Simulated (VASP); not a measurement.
# Sr2Ga (P4_2/mnm) in VASP: single point with PBE

Aim: the single point of Sr2Ga with PBE.

All numbers are computed with VASP 6.6.1; they aren't measurements. Logs are shortened: lines on timing, memory, paths and dates and some standing lists are left out, and cuts for length are marked.

### Step 1. The cell of the first run

It takes space group P4_2/mnm (No. 136, tetragonal). Conventional cell: a = 7.942 Å, b = 7.942 Å, c = 4.296 Å, α = 90.00°, β = 90.00°, γ = 90.00°. Sr (site symmetry m2m) has 3 Ga at 3.21 to 3.22 Å and 2 Sr at 4.30 Å within 4.3 Å. Within 4.3 Å of Ga (site symmetry mmm) lie 6 Sr at 3.21 to 3.22 Å and 2 Ga at 4.30 Å.

### Step 2. Single point, PBE

Contents of INCAR:

```
  PREC = Accurate
  ENCUT = 520
  EDIFF = 1E-7
  ISMEAR = 0
  SIGMA = 0.1
  LREAL = F
  LASPH = T
  NELM = 100
  ALGO = Fast
  ISIF = 2
  LWAVE = F
  LCHARG = F
  GGA = PE
  NBANDS = 42
```

Contents of KPOINTS:

```
Automatic mesh
0
Gamma
  6 6 10
```

Contents of POSCAR:

```
Sr2Ga
1.0
    7.9422221202      0.0000000000      0.0000000000
    0.0000000000      7.9422221202      0.0000000000
    0.0000000000      0.0000000000      4.2963546349
Sr Ga
4 2
Direct
    0.2859589926      0.2859589926      0.0000000000
    0.7140410074      0.7140410074      0.0000000000
    0.2140410074      0.7859589926      0.5000000000
    0.7859589926      0.2140410074      0.5000000000
    0.0000000000      0.0000000000      0.0000000000
    0.5000000000      0.5000000000      0.5000000000
```

Potentials or basis: VASP PAW PBE potentials, release 64 (Sr_sv, Ga_d).

Started as:

```bash
cat potpaw_PBE.64/Sr_sv/POTCAR potpaw_PBE.64/Ga_d/POTCAR > POTCAR
mpirun -np 1 vasp_std > vasp.out
```

OUTCAR:

```text
PREC = Accurate
   ENCUT = 520
   EDIFF = 1E-7
   ISMEAR = 0
   LREAL = F
   LASPH = T
   NELM = 100
   ISIF = 2
   GGA = PE

 ion  position               nearest neighbor table
   1  0.286  0.286  0.000-   5 3.21   6 3.22   6 3.22   4 4.55   3 4.55   4 4.55   3 4.55   3 4.55
                             3 4.55   4 4.55   4 4.55   2 4.81
   2  0.714  0.714  0.000-   5 3.21   6 3.22   6 3.22   4 4.55   3 4.55   4 4.55   3 4.55   4 4.55
                             4 4.55   3 4.55   3 4.55   1 4.81
   3  0.214  0.786  0.500-   6 3.21   5 3.22   5 3.22   2 4.55   1 4.55   2 4.55   1 4.55   1 4.55
                             1 4.55   2 4.55   2 4.55   4 4.81
   4  0.786  0.214  0.500-   6 3.21   5 3.22   5 3.22   2 4.55   1 4.55   2 4.55   1 4.55   2 4.55
                             2 4.55   1 4.55   1 4.55   3 4.81
   5  0.000  0.000  0.000-   1 3.21   2 3.21   3 3.22   4 3.22   3 3.22   4 3.22
   6  0.500  0.500  0.500-   3 3.21   4 3.21   1 3.22   2 3.22   1 3.22   2 3.22

  LATTYP: Found a simple tetragonal cell.
 ALAT       =     7.9422221202
 C/A-ratio  =     0.5409512061

  Lattice vectors:

 A1 = (   7.9422221202,   0.0000000000,   0.0000000000)
 A2 = (   0.0000000000,   7.9422221202,   0.0000000000)
 A3 = (   0.0000000000,   0.0000000000,   4.2963546349)

Analysis of symmetry for initial positions (statically):
=====================================================================
 Subroutine PRICEL returns:
 Original cell was already a primitive cell.

 Routine SETGRP: Setting up the symmetry group for a
 simple tetragonal supercell.

 Subroutine GETGRP returns: Found 16 space group operations
 (whereof  8 operations were pure point group operations)
 out of a pool of 16 trial point group operations.

The static configuration has the point symmetry D_2h.
 The point group associated with its full space group is D_4h.

Analysis of symmetry for dynamics (positions and initial velocities):
=====================================================================
 Subroutine PRICEL returns:
 Original cell was already a primitive cell.

 Routine SETGRP: Setting up the symmetry group for a
 simple tetragonal supercell.

 Subroutine GETGRP returns: Found 16 space group operations
 (whereof  8 operations were pure point group operations)
 out of a pool of 16 trial point group operations.

The dynamic configuration has the point symmetry D_2h.
 The point group associated with its full space group is D_4h.

 Subroutine INISYM returns: Found 16 space group operations
 (whereof  8 operations are pure point group operations),
 and found     1 'primitive' translations

----------------------------------------------------------------------------------------

                                     Primitive cell

  volume of cell :     271.0093

  direct lattice vectors                    reciprocal lattice vectors
     7.942222120  0.000000000  0.000000000     0.125909347  0.000000000  0.000000000
     0.000000000  7.942222120  0.000000000     0.000000000  0.125909347  0.000000000
     0.000000000  0.000000000  4.296354635     0.000000000  0.000000000  0.232755460

  length of vectors
     7.942222120  7.942222120  4.296354635     0.125909347  0.125909347  0.232755460

  position of ions in fractional coordinates (direct lattice)
     0.285958993  0.285958993  0.000000000
     0.714041007  0.714041007  0.000000000
     0.214041007  0.785958993  0.500000000
     0.785958993  0.214041007  0.500000000
     0.000000000  0.000000000  0.000000000
     0.500000000  0.500000000  0.500000000

  ion indices of the primitive-cell ions
   primitive index   ion index
                 1           1
                 2           2
                 3           3
                 4           4
                 5           5
                 6           6

----------------------------------------------------------------------------------------

 KPOINTS: Automatic mesh

Automatic generation of k-mesh.
 Grid dimensions read from file:
 generate k-points for:    6    6   10

 Generating k-lattice:

  Cartesian coordinates                     Fractional coordinates (reciprocal lattice)
     0.020984891  0.000000000  0.000000000     0.166666667  0.000000000  0.000000000
     0.000000000  0.020984891  0.000000000     0.000000000  0.166666667  0.000000000
     0.000000000  0.000000000  0.023275546     0.000000000  0.000000000  0.100000000

  Length of vectors
     0.020984891  0.020984891  0.023275546

  Shift w.r.t. Gamma in fractional coordinates (k-lattice)
     0.000000000  0.000000000  0.000000000

 Subroutine IBZKPT returns following result:
 ===========================================

 Found     60 irreducible k-points:

 Following reciprocal coordinates:
            Coordinates               Weight
  0.000000  0.000000  0.000000      1.000000
  0.166667  0.000000  0.000000      4.000000
  0.333333  0.000000  0.000000      4.000000
  0.500000  0.000000  0.000000      2.000000
  0.166667  0.166667  0.000000      4.000000
  0.333333  0.166667  0.000000      8.000000
[... 16 lines left out ...]
  0.333333  0.000000  0.200000      8.000000
  0.500000  0.000000  0.200000      4.000000
 [... further k-points ...]
   k-points           NKPTS =     60   k-points in BZ     NKDIM =     60   number of bands    NBANDS=     42
   number of dos      NEDOS =    301   number of ions     NIONS =      6
   total plane-waves  NPLWV = 115200
   dimension x,y,z NGX =    60 NGY =   60 NGZ =   32
   dimension x,y,z NGXF=   120 NGYF=  120 NGZF=   64
   ions per type =               4   2
   NGX,Y,Z   is equivalent  to a cutoff of  12.56, 12.56, 12.38 a.u.
   NGXF,Y,Z  is equivalent  to a cutoff of  25.12, 25.12, 24.76 a.u.
 SYSTEM =  unknown system
   PREC   = accura    normal or accurate (medium, high low for compatibility)
   ISTART =      0    job   : 0-new  1-cont  2-samecut
   ICHARG =      2    charge: 1-file 2-atom 10-const
   ISPIN  =      1    spin polarized calculation?
   LNONCOLLINEAR =      F non collinear calculations
   LSORBIT =      F    spin-orbit coupling
   LASPH  =      T    aspherical Exc in radial PAW
   ENCUT  =  520.0 eV  38.22 Ry    6.18 a.u.  14.77 14.77  7.99*2*pi/ulx,y,z
   NELM   =    100;   NELMIN=  2; NELMDL= -5     # of ELM steps
   EDIFF  = 0.1E-06   stopping-criterion for ELM
   LREAL  =      F    real-space projection
   EDIFFG = 0.1E-05   stopping-criterion for IOM
   NSW    =      0    number of steps for IOM
   IBRION =     -1    ionic relax: 0-MD 1-quasi-New 2-CG
   NFREE  =      0    steps in history (QN), initial steepest desc. (CG)
   ISIF   =      2    stress and relaxation
   ISYM   =      2    0-nonsym 1-usesym 2-fastsym
   POTIM  = 0.5000    time-step for ionic-motion
   TEBEG  =    0.0;   TEEND  =   0.0 temperature during run
   PSTRESS=    0.0 pullay stress
   NELECT =      66.0000    total number of electrons
   NUPDOWN=      -1.0000    fix difference up-down
   EMIN   =  10.00;   EMAX   =-10.00  energy-range for DOS
   EFERMI =   0.00;   METHOD = LEGACY
   ISMEAR =     0;   SIGMA  =   0.10  broadening in eV -4-tet -1-fermi 0-gaus
   EFERMI_NEDOS =   21; number of points for ismear=-14 and -15
   IALGO  =     68    algorithm
   IMIX   =      4    mixing-type and parameters
     AMIX     =   0.40;   BMIX     =  1.00
     AMIX_MAG =   1.60;   BMIX_MAG =  1.00
  volume/ion in A,a.u.               =      45.17       304.81
  Fermi-wavevector in a.u.,A,eV,Ry     =   1.022339  1.931940 14.220485  1.045176
  Thomas-Fermi vector in A             =   2.156012
   LORBIT       =      0    0 simple, 1 ext, 2 COOP (PROOUT), +10 PAW based schemes
   GGA     = PE    functional components
   LHFCALC =     F    Hartree Fock is set to
   AEXX    =    0.0000 exact exchange contribution
   IVDW    =     0    specifies the selected vdW correction
   LEPSILON=     F    determine dielectric tensor
   LRPA    =     F    only Hartree local field effects (RPA)
 non-spin polarized calculation
 RMM-DIIS sequential band-by-band and
 Gauss-broadening in eV      SIGMA  =   0.10
  energy-cutoff  :      520.00
  volume of cell :      271.01
 maximum number of plane-waves:      7336
 NGX is ok and might be reduce to    60

 number of electron      65.9999987 magnetization

 Free energy of the ion-electron system (eV)
  ---------------------------------------------------
  ext. energy  EPLUGINS =         0.00000000
  ---------------------------------------------------
  free energy    TOTEN  =       -13.26171243 eV

  energy without entropy =      -13.23104600  energy(sigma->0) =      -13.24637921

 E-fermi :   1.5507     XC(G=0):  -7.5934

 val. band max:        1.5417499294   @ k =   0.0000   0.0000   0.3000
 cond. band min:       1.5815081910   @ k =   0.1667   0.1667   0.5000
 fundamental gap:      0.0397582616
 Fermi energy:         1.5507011778

 k-point     1 :       0.0000    0.0000    0.0000
  band No.  band energies     occupation
      1     -34.5680      2.00000
      2     -34.5634      2.00000
      3     -34.5634      2.00000
      4     -34.5601      2.00000
      5     -16.6918      2.00000
      6     -16.6545      2.00000
[... 34 lines left out ...]
     41       4.4078      0.00000
     42       4.6247      0.00000

 k-point     2 :       0.1667    0.0000    0.0000
  band No.  band energies     occupation
      1     -34.5677      2.00000
      2     -34.5637      2.00000
      3     -34.5632      2.00000
      4     -34.5603      2.00000
      5     -16.6889      2.00000
      6     -16.6567      2.00000
[... 34 lines left out ...]
     41       4.3788      0.00000
     42       4.6508      0.00000

 k-point     3 :       0.3333    0.0000    0.0000
  band No.  band energies     occupation
      1     -34.5669      2.00000
      2     -34.5646      2.00000
      3     -34.5626      2.00000
      4     -34.5609      2.00000
      5     -16.6814      2.00000
      6     -16.6630      2.00000
[... 897 lines left out ...]
      4     -34.5599      2.00000
      5     -16.6719      2.00000
      6     -16.6561      2.00000
[... 34 lines left out ...]
     41       4.1553      0.00000
     42       4.6510      0.00000

 k-point    24 :       0.5000    0.0000    0.2000
  band No.  band energies     occupation
      1     -34.5638      2.00000
      2     -34.5638      2.00000
      3     -34.5606      2.00000
      4     -34.5606      2.00000
      5     -16.6639      2.00000
      6     -16.6639      2.00000
[... 34 lines left out ...]
     41       4.1817      0.00000
     42       4.6609      0.00000

 [... further k-points ...]

------------------------ aborting loop because EDIFF is reached ----------------------------------------

  FORCE on cell =-STRESS in cart. coord.  units (eV):
  Direction    XX          YY          ZZ          XY          YZ          ZX
  --------------------------------------------------------------------------------------
  -------------------------------------------------------------------------------------
  Total        0.0621788      0.0621788      0.0608781      0.0000000      0.0000000      0.0000000
  in kB        0.3675942      0.3675942      0.3599049      0.0000000      0.0000000      0.0000000
  external PRESSURE =       0.3650311 kB  Pullay stress =       0.0000000 kB

 VOLUME and BASIS-vectors are now :
 -----------------------------------------------------------------------------
  energy-cutoff  :      520.00
  volume of cell :      271.01
      direct lattice vectors                 reciprocal lattice vectors
     7.942222120  0.000000000  0.000000000     0.125909347  0.000000000  0.000000000
     0.000000000  7.942222120  0.000000000     0.000000000  0.125909347  0.000000000
     0.000000000  0.000000000  4.296354635     0.000000000  0.000000000  0.232755460

 POSITION                                       TOTAL-FORCE (eV/Angst)
 -----------------------------------------------------------------------------------
      2.27115      2.27115      0.00000        -0.000074     -0.000074     -0.000000
      5.67107      5.67107      0.00000         0.000074      0.000074      0.000000
      1.69996      6.24226      2.14818         0.000074     -0.000074     -0.000000
      6.24226      1.69996      2.14818        -0.000074      0.000074      0.000000
      0.00000      0.00000      0.00000         0.000000     -0.000000     -0.000000
      3.97111      3.97111      2.14818         0.000000     -0.000000     -0.000000
 -----------------------------------------------------------------------------------
    total drift:                                0.000000      0.000000     -0.000000

  FREE ENERGIE OF THE ION-ELECTRON SYSTEM (eV)
  ---------------------------------------------------
  free  energy   TOTEN  =       -13.2617124258 eV

  energy  without entropy=      -13.2310459952  energy(sigma->0) =      -13.24637921
```

Run time: 26 min. Hardware: 1 thread of AMD EPYC 9R45 (Zen 5), shared host; peak memory 0.69 GiB.

Results:

| Quantity | Value |
| --- | --- |
| Free energy | -13.2617 eV |
| Pressure | 0.0 GPa |
| Band gap on the k mesh | zero (bands 33 and 34 overlap by 0.98 eV) |

Levels at points of the mesh, in eV from the Fermi level:
```
           k point  band 31  band 32  band 33  band 34  band 35  band 36  band 37  band 38
(0.00, 0.00, 0.00)    -1.13    -0.06    -0.06    -0.05     0.60     0.88     1.92     2.10
(0.50, 0.00, 0.00)    -1.12    -1.12     0.41     0.41     1.30     1.30     1.33     1.33
(0.50, 0.50, 0.00)    -0.25    -0.25     0.67     0.67     0.88     0.88     1.37     1.37
(0.00, 0.00, 0.50)    -0.18    -0.18    -0.17    -0.17     0.67     0.67     0.99     0.99
(0.50, 0.00, 0.50)    -0.28    -0.28     0.04     0.04     0.41     0.41     0.96     0.96
(0.50, 0.50, 0.50)    -0.81    -0.81    -0.31    -0.31     0.72     0.72     1.34     1.34
```

The gap in the log of VASP goes by the Fermi energy; the results here count the filled bands.